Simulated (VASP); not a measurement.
# K2Pd (P4/mmm) in VASP: further runs

Runs on K2Pd. Level: LDA. Tasks: single point.

Program: VASP 6.6.1. These are calculated values, not measurements. Logs are shortened: lines on timing, memory, paths and dates and some standing lists are left out, and cuts for length are marked.

**1. The cell of the first run**

Symmetry: P4/mmm, No. 123, tetragonal system. Conventional cell: a = 5.590 Å, b = 5.590 Å, c = 3.616 Å, α = 90.00°, β = 90.00°, γ = 90.00°. K (site symmetry mmm) has 4 Pd at 3.33 Å and 6 K at 3.62 to 3.95 Å within 4.4 Å. Within 4.4 Å of Pd (site symmetry 4/mmm) lie 8 K at 3.33 Å and 2 Pd at 3.62 Å.

**2. Single point, LDA**

INCAR reads:

```
PREC = Accurate ; ENCUT = 500
EDIFF = 1E-6 ; ISMEAR = 1
SIGMA = 0.05 ; LREAL = False
LASPH = True ; NELM = 120
ALGO = Normal ; ISIF = 2
LWAVE = False ; LCHARG = False
NBANDS = 21 ; GGA_COMPAT = False
```

KPOINTS reads:

```
Automatic mesh
0
Gamma
  5 5 8
```

POSCAR reads:

```
K2Pd
1.0
    5.5904953543      0.0000000000      0.0000000000
    0.0000000000      5.5904953543      0.0000000000
    0.0000000000      0.0000000000      3.6157786302
K Pd
2 1
Direct
    0.0000000000      0.5000000000      0.5000000000
    0.5000000000      0.0000000000      0.5000000000
    0.0000000000      0.0000000000      0.0000000000
```

Potentials or basis: VASP PAW LDA potentials, release 64 (K_sv, Pd).

Started as:

```console
$ cat potpaw_LDA.64/K_sv/POTCAR potpaw_LDA.64/Pd/POTCAR > POTCAR
$ mpirun -np 1 vasp_std > vasp.out
```

OUTCAR:

```text
PREC = Accurate
   ENCUT = 500
   EDIFF = 1E-6
   ISMEAR = 1
   LREAL = False
   LASPH = True
   NELM = 120
   ISIF = 2

 ion  position               nearest neighbor table
   1  0.000  0.500  0.500-   3 3.33   3 3.33   3 3.33   3 3.33
   2  0.500  0.000  0.500-   3 3.33   3 3.33   3 3.33   3 3.33
   3  0.000  0.000  0.000-   1 3.33   2 3.33   1 3.33   2 3.33   1 3.33   1 3.33   2 3.33   2 3.33

  LATTYP: Found a simple tetragonal cell.
 ALAT       =     5.5904953543
 C/A-ratio  =     0.6467724953

  Lattice vectors:

 A1 = (   5.5904953543,   0.0000000000,   0.0000000000)
 A2 = (   0.0000000000,   5.5904953543,   0.0000000000)
 A3 = (   0.0000000000,   0.0000000000,   3.6157786302)

Analysis of symmetry for initial positions (statically):
=====================================================================
 Subroutine PRICEL returns:
 Original cell was already a primitive cell.

 Routine SETGRP: Setting up the symmetry group for a
 simple tetragonal supercell.

 Subroutine GETGRP returns: Found 16 space group operations
 (whereof 16 operations were pure point group operations)
 out of a pool of 16 trial point group operations.

The static configuration has the point symmetry D_4h.

Analysis of symmetry for dynamics (positions and initial velocities):
=====================================================================
 Subroutine PRICEL returns:
 Original cell was already a primitive cell.

 Routine SETGRP: Setting up the symmetry group for a
 simple tetragonal supercell.

 Subroutine GETGRP returns: Found 16 space group operations
 (whereof 16 operations were pure point group operations)
 out of a pool of 16 trial point group operations.

The dynamic configuration has the point symmetry D_4h.

 Subroutine INISYM returns: Found 16 space group operations
 (whereof 16 operations are pure point group operations),
 and found     1 'primitive' translations

----------------------------------------------------------------------------------------

                                     Primitive cell

  volume of cell :     113.0062

  direct lattice vectors                    reciprocal lattice vectors
     5.590495354  0.000000000  0.000000000     0.178875026  0.000000000  0.000000000
     0.000000000  5.590495354  0.000000000     0.000000000  0.178875026  0.000000000
     0.000000000  0.000000000  3.615778630     0.000000000  0.000000000  0.276565604

  length of vectors
     5.590495354  5.590495354  3.615778630     0.178875026  0.178875026  0.276565604

  position of ions in fractional coordinates (direct lattice)
[... 81 lines left out ...]
   EDIFF  = 0.1E-05   stopping-criterion for ELM
   LREAL  =      F    real-space projection
   EDIFFG = 0.1E-04   stopping-criterion for IOM
   NSW    =      0    number of steps for IOM
   IBRION =     -1    ionic relax: 0-MD 1-quasi-New 2-CG
   NFREE  =      0    steps in history (QN), initial steepest desc. (CG)
   ISIF   =      2    stress and relaxation
   ISYM   =      2    0-nonsym 1-usesym 2-fastsym
   POTIM  = 0.5000    time-step for ionic-motion
   TEBEG  =    0.0;   TEEND  =   0.0 temperature during run
   PSTRESS=    0.0 pullay stress
   NELECT =      28.0000    total number of electrons
   NUPDOWN=      -1.0000    fix difference up-down
   EMIN   =  10.00;   EMAX   =-10.00  energy-range for DOS
   EFERMI =   0.00;   METHOD = LEGACY
   ISMEAR =     1;   SIGMA  =   0.05  broadening in eV -4-tet -1-fermi 0-gaus
   EFERMI_NEDOS =   21; number of points for ismear=-14 and -15
   IALGO  =     38    algorithm
   IMIX   =      4    mixing-type and parameters
     AMIX     =   0.40;   BMIX     =  1.00
     AMIX_MAG =   1.60;   BMIX_MAG =  1.00
  volume/ion in A,a.u.               =      37.67       254.20
  Fermi-wavevector in a.u.,A,eV,Ry     =   1.028237  1.943087 14.385059  1.057272
  Thomas-Fermi vector in A             =   2.162223
   LORBIT       =      0    0 simple, 1 ext, 2 COOP (PROOUT), +10 PAW based schemes
   GGA     = CA    functional components
   LHFCALC =     F    Hartree Fock is set to
   AEXX    =    0.0000 exact exchange contribution
   IVDW    =     0    specifies the selected vdW correction
   LEPSILON=     F    determine dielectric tensor
   LRPA    =     F    only Hartree local field effects (RPA)
 non-spin polarized calculation
 Methfessel and Paxton  Order N= 1 SIGMA  =   0.05
  energy-cutoff  :      500.00
  volume of cell :      113.01
 maximum number of plane-waves:      2897
 NGX is ok and might be reduce to    42

 number of electron      27.9999997 magnetization

 Free energy of the ion-electron system (eV)
  ---------------------------------------------------
  ext. energy  EPLUGINS =         0.00000000
  ---------------------------------------------------
  free energy    TOTEN  =        -8.15900674 eV

  energy without entropy =       -8.15744049  energy(sigma->0) =       -8.15848465

 E-fermi :   1.0996     XC(G=0):  -7.8275

 val. band max:        1.0861615086   @ k =   0.4000   0.4000   0.3750
 cond. band min:       1.1024186354   @ k =   0.4000   0.2000   0.1250
 fundamental gap:      0.0162571268
 Fermi energy:         1.0996336467

 k-point     1 :       0.0000    0.0000    0.0000
  band No.  band energies     occupation
      1     -29.6201      2.00000
      2     -29.5917      2.00000
      3     -13.4874      2.00000
      4     -13.4874      2.00000
      5     -13.2241      2.00000
      6     -13.2241      2.00000
[... 565 lines left out ...]
     20       5.8036      0.00000
     21       5.9664      0.00000

 [... further k-points ...]

------------------------ aborting loop because EDIFF is reached ----------------------------------------

  FORCE on cell =-STRESS in cart. coord.  units (eV):
  Direction    XX          YY          ZZ          XY          YZ          ZX
  --------------------------------------------------------------------------------------
  -------------------------------------------------------------------------------------
  Total       -1.0310937     -1.0310937     -1.3343479      0.0000000      0.0000000      0.0000000
  in kB      -14.6186174    -14.6186174    -18.9180881      0.0000000      0.0000000      0.0000000
  external PRESSURE =     -16.0517743 kB  Pullay stress =       0.0000000 kB

 VOLUME and BASIS-vectors are now :
 -----------------------------------------------------------------------------
  energy-cutoff  :      500.00
  volume of cell :      113.01
      direct lattice vectors                 reciprocal lattice vectors
     5.590495354  0.000000000  0.000000000     0.178875026  0.000000000  0.000000000
     0.000000000  5.590495354  0.000000000     0.000000000  0.178875026  0.000000000
     0.000000000  0.000000000  3.615778630     0.000000000  0.000000000  0.276565604

 POSITION                                       TOTAL-FORCE (eV/Angst)
 -----------------------------------------------------------------------------------
      0.00000      2.79525      1.80789         0.000000      0.000000      0.000000
      2.79525      0.00000      1.80789         0.000000      0.000000      0.000000
      0.00000      0.00000      0.00000         0.000000      0.000000      0.000000
 -----------------------------------------------------------------------------------
    total drift:                                0.000000      0.000000     -0.000000

  FREE ENERGIE OF THE ION-ELECTRON SYSTEM (eV)
  ---------------------------------------------------
  free  energy   TOTEN  =        -8.1590067361 eV

  energy  without entropy=       -8.1574404919  energy(sigma->0) =       -8.15848465
```

Run time: 34 s. Hardware: 1 thread of Intel Xeon 8481C, shared host; peak memory 0.22 GiB.

Results:

```yaml
Free_energy: -8.1590 eV
Pressure: -1.6 GPa
Band_gap_on_the_k_mesh: zero (bands 14 and 15 overlap by 1.17 eV)
```

Levels at points of the mesh, in eV from the Fermi level:
```
           k point  band 10  band 11  band 12  band 13  band 14  band 15  band 16  band 17  band 18  band 19
(0.00, 0.00, 0.00)    -1.82    -1.60    -1.49    -1.12    -1.12     1.03     2.58     2.58     3.67     4.11
(0.00, 0.00, 0.50)    -1.45    -1.32    -1.30    -1.24     0.48     0.77     2.19     2.19     2.77     4.50
```

**3. Single point, LDA**

This run uses another cell than the first one, of 39.24 Å³/atom.

INCAR reads:

```
ALGO = Normal
EDIFF = 1E-6
ENCUT = 500
GGA = CA
GGA_COMPAT = F
ISIF = 2
ISMEAR = 1
LASPH = T
LCHARG = T
LELF = T
LREAL = F
LVHAR = T
LWAVE = F
NBANDS = 21
NELM = 120
PREC = Accurate
SIGMA = 0.05
```

KPOINTS reads:

```
k-points
0
Gamma
  5 5 8
```

POSCAR reads:

```
K2Pd
1.0
    5.6670870000      0.0000000000      0.0000000000
    0.0000000000      5.6670870000      0.0000000000
    0.0000000000      0.0000000000      3.6653160000
K Pd
2 1
Direct
    0.0000000000      0.5000000000      0.5000000000
    0.5000000000      0.0000000000      0.5000000000
    0.0000000000      0.0000000000      0.0000000000
```

Potentials or basis: VASP PAW LDA potentials, release 64 (K_sv, Pd).

Started as:

```console
$ cat potpaw_LDA.64/K_sv/POTCAR potpaw_LDA.64/Pd/POTCAR > POTCAR
$ mpirun -np 1 vasp_std > vasp.out
```

Wall time 78 s (1 thread of Intel Xeon 8481C, shared host); peak memory 0.22 GiB.

It converged, with:

```yaml
Free_energy: -8.1066 eV
Pressure: -2.0 GPa
Band_gap_on_the_k_mesh: zero (bands 14 and 15 overlap by 1.12 eV)
```

Stress tensor (GPa, compression positive):
```
-1.88  0.00  0.00
 0.00 -1.88  0.00
 0.00  0.00 -2.15
```

Levels at points of the mesh, in eV from the Fermi level:
```
           k point  band 12  band 13  band 14  band 15  band 16  band 17
(0.00, 0.00, 0.00)    -1.41    -1.06    -1.06     1.05     2.50     2.50
(0.00, 0.00, 0.50)    -1.23    -1.20     0.49     0.71     2.22     2.22
```
